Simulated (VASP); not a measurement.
Wanted: the native input for a VASP 6.6.1 run.

* Task: single point
* Functional: PBEsol
* Dispersion: D4
* Potentials or basis: VASP PAW PBE potentials, release 64 (S, Mo_sv)
* Cutoff: 400 eV
* k mesh: 12 × 12 × 1
* Occupations: gaussian, width 0.04 eV
* Spin: no spin polarisation
* Dipole correction: yes
* Further INCAR settings: ALGO = Normal; EDIFF = 1e-06; NBANDS = 20; NELMDL = -8

The structure of MoS2 lies in POSCAR:

```
MoS2
1.0
    3.1988338854      0.0000000000      0.0000000000
   -1.5994169427      2.7702714073      0.0000000000
    0.0000000000      0.0000000000     25.9200000000
S Mo
2 1
Direct
    0.6666666667      0.3333333333      0.2993710047
    0.6666666667      0.3333333333      0.4178488369
    0.3333333333      0.6666666667      0.3586342269
```

One way to write it, as run:

INCAR

```
SYSTEM = MoS2
ALGO = Normal
DIPOL = 0.5 0.5 0.359
EDIFF = 1E-6
ENCUT = 400
GGA = PS
GGA_COMPAT = .False.
IDIPOL = 3
ISIF = 2
ISMEAR = 0
IVDW = 13
LASPH = .True.
LCHARG = .True.
LDIPOL = .True.
LELF = .True.
LREAL = .False.
LVACPOTAV = .True.
LVHAR = .True.
LWAVE = .False.
NBANDS = 20
NELM = 120
NELMDL = -8
PREC = Accurate
SIGMA = 0.04
```

KPOINTS

```
k-points
0
Gamma
  12 12 1
  0 0 0
```

Potentials or basis: VASP PAW PBE potentials, release 64 (S, Mo_sv).

Run with:

```bash
$ cat potpaw_PBE.64/S/POTCAR potpaw_PBE.64/Mo_sv/POTCAR > POTCAR
$ mpirun -np 1 vasp_std > vasp.out
```

Results of the run:

```yaml
Largest_force: 0.028 eV/Å
Band_gap_on_the_k_mesh: 1.41 eV (least direct gap 1.59 eV)
Dispersion_energy_per_atom: -0.164 eV
```

Caveat: the PAW data sets were made with another functional, which shifts forces and pressure a little.

Wall time 87 s on 1 thread of Intel Xeon 8481C, on a shared host, peak memory 0.3 GiB.
